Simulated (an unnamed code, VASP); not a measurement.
GeHSe2: VASP beside the unnamed code

The input INCAR:

```
SYSTEM = GeHSe2
ALGO = Normal ; DIPOL = 0.5 0.5 0.314
EDIFF = 1E-6 ; ENCUT = 410
GGA = PE ; GGA_COMPAT = .FALSE.
IDIPOL = 3 ; ISIF = 2
ISMEAR = 0 ; ISPIN = 2
IVDW = 12 ; LASPH = .TRUE.
LCHARG = .FALSE. ; LDIPOL = .TRUE.
LORBIT = 11 ; LREAL = .FALSE.
LWAVE = .FALSE. ; MAGMOM = 0 0 0 1
NBANDS = 26 ; NELM = 200
NELMDL = -8 ; PREC = Accurate
SIGMA = 0.1
```

The input KPOINTS:

```
k-points
0
G
  9 9 1
  0 0 0
```

Contents of POSCAR:

```
GeHSe2
1.0
    3.4909736799      0.0000000000      0.0000000000
   -1.7454868399      3.0232718907      0.0000000000
    0.0000000000      0.0000000000     20.3695043831
Ge Se H
1 2 1
Direct
    0.0000000000      0.0000000000      0.2790815174
    0.3333333333      0.6666666667      0.3617910502
    0.3333333333      0.6666666667      0.1963719845
    1.2222222222     -0.2222222222      0.4197207857
```

Input for the unnamed code:

```yaml
crystal:
  lattice:
    - [3.4909736799, 0.0, 0.0]
    - [-1.7454868399, 3.0232718907, 0.0]
    - [0.0, 0.0, 20.3695043831]
  atoms:
    - { symbol: Ge, position: [0.0, 0.0, 0.2790815174] }
    - { symbol: Se, position: [0.3333333333, 0.6666666667, 0.3617910502] }
    - { symbol: Se, position: [0.3333333333, 0.6666666667, 0.1963719845] }
    - { symbol: H, position: [1.2222222222, -0.2222222222, 0.4197207857], spin: 1.0 }
basis:
  ecutwfc: 420
kpoints:
  mp_grid: { grid: [9, 9, 1] }
hamiltonian:
  xc: pbe
  pseudopotentials: { kind: paw, paw: { folder: soft_1 } }
  dispersion: d3bj
scf:
  occupations: { method: gaussian, width: 0.1 }
output:
  forces: true
  eigenvalues: true
  populations: true
magnetization:
  spin_polarized: true
efield:
  axis: 3
  dipole_correction: true
  ramp_width: 0.04
```

Alike in both runs: task single point; functional PBE; dispersion D3(BJ); k mesh 9 × 9 × 1; occupations gaussian, width 0.1 eV; collinear spin.

|  | VASP | unnamed code |
| --- | --- | --- |
| version | VASP 6.6.1 | unnamed code |
| potentials or method | VASP PAW PBE potentials, release 64 (Ge_d, Se, H), cutoff 410 eV | scalar-relativistic, plane waves, PAW |
| valence electrons in the cell | 27 | 47 |

The unnamed code gave:

```
gap on the k mesh at the Fermi level (eV) : none
rms of the force components (eV/Å)        : 1.349
net moment per atom (μB)                  : 0.00
```

**Question.** Estimate VASP's values.

**Answer.** gap on the k mesh at the Fermi level (eV): none; rms of the force components (eV/Å): 1.391; net moment per atom (μB): 0.00.

Atom by atom the forces differ by 0.048 eV/Å (rms over components). A gap of «none» marks a metal or a gap that the smearing closes. VASP's potentials hold 27 valence electrons a cell and the unnamed code's 47, so a difference there can come from the potentials and not from the codes. The unnamed code's warnings: seeded moment not kept.

Time and hardware:

|  | VASP | unnamed code |
| --- | --- | --- |
| wall time | not given | 45 s |
| run on | 1 core | 1 thread |
| processor | virtual AMD Turin | Arm Neoverse V2 |
| launch command | `mpirun -np 1 vasp_std > vasp.out` | `dft run input.yaml --threads 1 --pin off --max-ram 3072MiB --backend cpu --events-out ev --progress --plain --runs-dir out` |

Each run was timed once on a host shared with other jobs, which can slow it. A run may also have computed things that aren't shown. The unnamed code was a development build. These times show the scale of the cost.
